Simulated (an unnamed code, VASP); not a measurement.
One calculation of V2O5, two programs

```xyz
7
Lattice="-3.1269 3.3098 2.3968 3.1269 -3.3098 2.3968 3.1269 3.3098 -2.3968" Properties=species:S:1:pos:R:3 pbc="T T T"
V     0.0000    0.0000    2.7164
V     0.0000    3.3098    1.9730
O     1.7196    3.3098    1.3475
O     0.0000    1.3805    1.7244
O     3.1269    1.9293   -0.6724
O     3.1269    0.0000    1.1646
O    -1.7196    3.3098    1.3475
```

Change from the starting cell: the structure that the rattled cell fell into.

Alike in both runs: task single point; functional PBE; k mesh 4 × 4 × 4; occupations gaussian, width 0.1 eV; no spin polarisation.

|  | VASP | unnamed code |
| --- | --- | --- |
| version | VASP 6.6.1 | unnamed code |
| potentials or method | VASP PAW PBE potentials, release 64 (V_sv, O_h), cutoff 1340 eV | scalar-relativistic, plane waves, PAW |
| valence electrons in the cell | 56 | 56 |

The unnamed code gave:

- gap on the k mesh at the Fermi level (eV): 1.27
- least direct gap on the mesh (eV): 1.27
- pressure (GPa): 0.0
- traceless stress, the component that is largest in VASP (GPa): -0.10
- rms of the force components (eV/Å): 0.019

Task: Estimate VASP's values.

Result: gap on the k mesh at the Fermi level (eV): 1.26; least direct gap on the mesh (eV): 1.26; pressure (GPa): 0.4; traceless stress, the component that is largest in VASP (GPa): 0.09; rms of the force components (eV/Å): 0.062.

Atom by atom the forces differ by 0.062 eV/Å (rms over components). The functional is the same, so the differences come from potentials, cutoffs and numerics.

Cost of the runs:

|  | VASP | unnamed code |
| --- | --- | --- |
| wall time | not given | 1.6 s |
| run on | 1 core | 1 thread |
| processor | Intel Xeon Platinum 8375C (Ice Lake) | AMD EPYC 9R45 (Zen 5) |
| launch command | `mpirun -np 1 vasp_std > vasp.out` | `dft run input.yaml --threads 1 --pin off --max-ram 2560MiB --backend cpu --events-out ev --progress --plain --runs-dir out` |

Each time is that of a single run on a host shared with other jobs, which can slow it. A run may also have computed things that aren't shown. The unnamed code was a development build. These times show the scale of the cost.
